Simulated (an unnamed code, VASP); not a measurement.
## One calculation of TiO2, two programs

```xyz
12
Lattice="-4.5964 0.0000 2.9541 4.5964 0.0000 2.9541 0.0000 4.5964 -2.9541" Properties=species:S:1:pos:R:3 pbc="T T T"
Ti    2.2982    2.2982    0.0000
Ti   -2.2982    2.2982    0.0000
Ti    0.0000    0.0000    1.4770
Ti    0.0000    0.0000    4.4311
O     3.1962    3.1962    1.4770
O    -1.4003    3.1962    1.4770
O    -0.8980    0.8980    2.9541
O    -0.8980    0.8980    0.0000
O     0.8980    3.6985    0.0000
O    -3.6985    3.6985    0.0000
O     1.4003    1.4003    1.4770
O    -3.1962    1.4003    1.4770
```

Alike in both runs: task single point; functional r2SCAN; k mesh 6 × 6 × 6; occupations gaussian, width 0.02 eV; no spin polarisation.

|  | VASP | unnamed code |
| --- | --- | --- |
| version | VASP 6.6.1 | unnamed code |
| potentials or method | VASP PAW PBE potentials, release 64 (Ti_sv, O) | scalar-relativistic, plane waves, PAW |
| plane-wave cutoff (eV) | 520 | 500 |
| valence electrons in the cell | 96 | 96 |

|  | VASP | unnamed code | unnamed code less VASP |
| --- | --- | --- | --- |
| gap on the k mesh at the Fermi level (eV) | 2.23 | 2.22 | -0.009 |
| least direct gap on the mesh (eV) | 2.23 | 2.22 | -0.009 |
| pressure (GPa) | 1.2 | 0.0 | -1.24 |
| traceless stress, the component that is largest in VASP (GPa) | 0.44 | -0.04 | -0.479 |
| rms of the force components (eV/Å) | 0.015 | 0.002 | -0.0136 |

VASP's potentials were made for PBE, not for r2SCAN. Atom by atom the forces differ by 0.014 eV/Å (rms over components).

How long it took:

- unnamed code: 20 s of wall time on 2 threads of an Intel Xeon Platinum 8488C (Sapphire Rapids), started by `dft run input.yaml --threads 2 --pin off --max-ram 5120MiB --backend cpu --events-out ev --progress --plain --runs-dir out`.

Each time is that of a single run on a host shared with other jobs, which can slow it. A run may also have computed things that aren't shown. The unnamed code was a development build. These times show the scale of the cost.
